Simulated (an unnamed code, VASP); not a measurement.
One calculation of Si4O, two programs

The input INCAR:

```
PREC = Accurate ; ENCUT = 520
EDIFF = 1E-7 ; ISMEAR = 0
SIGMA = 0.05 ; LREAL = F
LASPH = T ; NELM = 150
ALGO = Normal ; ISIF = 2
LWAVE = F ; LCHARG = F
ISPIN = 2 ; MAGMOM = 0 0 0 0 2
LORBIT = 11 ; LDIPOL = T
IDIPOL = 3 ; DIPOL = 0.5 0.5 0.326
GGA = PE ; IVDW = 12
NBANDS = 23
```

File KPOINTS:

```
regular mesh
0
Gamma
  7 7 1
```

Contents of POSCAR:

```
Si4O
1.0
    3.8333442603      0.0000000000      0.0000000000
    0.0000000000      3.8333442603      0.0000000000
    0.0000000000      0.0000000000     21.2034818054
Si O
4 1
Direct
    0.0000000000      0.5000000000      0.1886482624
    0.0000000000      0.0000000000      0.2525666261
    0.5000000000      0.0000000000      0.3191936744
    0.5000000000      0.5000000000      0.3821769405
    0.5000000000      0.5000000000      0.4859334849
```

Input for the unnamed code:

```yaml
crystal:
  lattice:
    - [3.8333442603, 0.0, 0.0]
    - [0.0, 3.8333442603, 0.0]
    - [0.0, 0.0, 21.2034818054]
  atoms:
    - { symbol: Si, position: [0.0, 0.5, 0.1886482624] }
    - { symbol: Si, position: [0.0, 0.0, 0.2525666261] }
    - { symbol: Si, position: [0.5, 0.0, 0.3191936744] }
    - { symbol: Si, position: [0.5, 0.5, 0.3821769405] }
    - { symbol: O, position: [0.5, 0.5, 0.4859334849], spin: 2.0 }
basis:
  ecutwfc: 420
kpoints:
  mp_grid: { grid: [7, 7, 1] }
hamiltonian:
  xc: pbe
  pseudopotentials: { kind: paw, paw: { folder: soft_1 } }
  dispersion: d3bj
scf:
  occupations: { method: gaussian, width: 0.05 }
output:
  forces: true
  eigenvalues: true
  populations: true
magnetization:
  spin_polarized: true
efield:
  axis: 3
  dipole_correction: true
  ramp_width: 0.04
```

Alike in both runs: task single point; functional PBE; dispersion D3(BJ); k mesh 7 × 7 × 1; occupations gaussian, width 0.05 eV; collinear spin.

|  | VASP | unnamed code |
| --- | --- | --- |
| version | VASP 6.6.1 | unnamed code |
| potentials or method | VASP PAW PBE potentials, release 64 (Si, O) | scalar-relativistic, plane waves, PAW |
| plane-wave cutoff (eV) | 520 | 420 |
| valence electrons in the cell | 22 | 22 |

```tsv
	VASP	unnamed code	unnamed code less VASP
gap on the k mesh at the Fermi level (eV)	none	none	-
rms of the force components (eV/Å)	1.637	1.649	+0.0119
net moment per atom (μB)	0.15	0.15	-0.001
size of the moment on the site where the two differ most (μB)	0.70	0.79	+0.087
```

Site moments also hang on the region over which each program counts them. Atom by atom the forces differ by 0.012 eV/Å (rms over components). A gap of «none» marks a metal or a gap that the smearing closes.

Cost of the runs:

- unnamed code: 61 s of wall time on 1 thread of an Arm Neoverse N1, started by `dft run input.yaml --threads 1 --pin off --max-ram 3072MiB --backend cpu --events-out ev --progress --plain --runs-dir out`.

Each run was timed once on a host shared with other jobs, which can slow it. A run may also have computed things that aren't shown. The unnamed code was a development build. These times show the scale of the cost.
